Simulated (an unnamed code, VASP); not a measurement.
SnO2: VASP beside the unnamed code

```
Sn O
1.0
    -3.20281    3.36443    3.36442
     3.20281   -3.36443    3.36442
     3.20281    3.36443   -3.36442
Sn O
4 8
Direct
  0.99864 0.24864 0.75000
  0.00136 0.75136 0.25000
  0.50000 0.50000 0.50000
  0.50000 0.00000 0.00000
  0.19378 0.19472 0.50094
  0.69509 0.75131 0.94378
  0.19378 0.69284 0.99906
  0.30753 0.75131 0.55622
  0.69247 0.24869 0.44378
  0.30491 0.24869 0.05622
  0.80622 0.30716 0.00094
  0.80622 0.80528 0.49906
```

Alike in both runs: functional r2SCAN; k mesh 4 × 4 × 4; occupations gaussian, width 0.1 eV; no spin polarisation.

The unnamed code relaxed the structure, and its values are those at the end. VASP's run is a single point on that final structure, the one shown.

```csv
,VASP,unnamed code
version,VASP 6.6.1,unnamed code
potentials or method,"VASP PAW PBE potentials, release 64 (Sn_d, O)","scalar-relativistic, plane waves, PAW"
plane-wave cutoff (eV),520,500
valence electrons in the cell,104,104
```

|  | VASP | unnamed code | unnamed code less VASP |
| --- | --- | --- | --- |
| gap on the k mesh at the Fermi level (eV) | 1.80 | 1.77 | -0.026 |
| least direct gap on the mesh (eV) | 1.80 | 1.77 | -0.026 |
| pressure (GPa) | 1.1 | 0.1 | -1.09 |
| rms of the force components (eV/Å) | 0.036 | 0.023 | -0.0134 |

VASP's potentials were made for PBE, not for r2SCAN.

Run times:

- unnamed code: 23 s of wall time on 2 threads of an Intel Xeon 6975P-C (Granite Rapids), started by `dft run input.yaml --threads 2 --pin off --max-ram 5120MiB --backend cpu --events-out ev --progress --plain --runs-dir out`.

Each run was timed once on a shared host, so it is rough. The unnamed code's time covers its whole relaxation, of 4 steps. The unnamed code was a development build. These times show the scale of the cost.
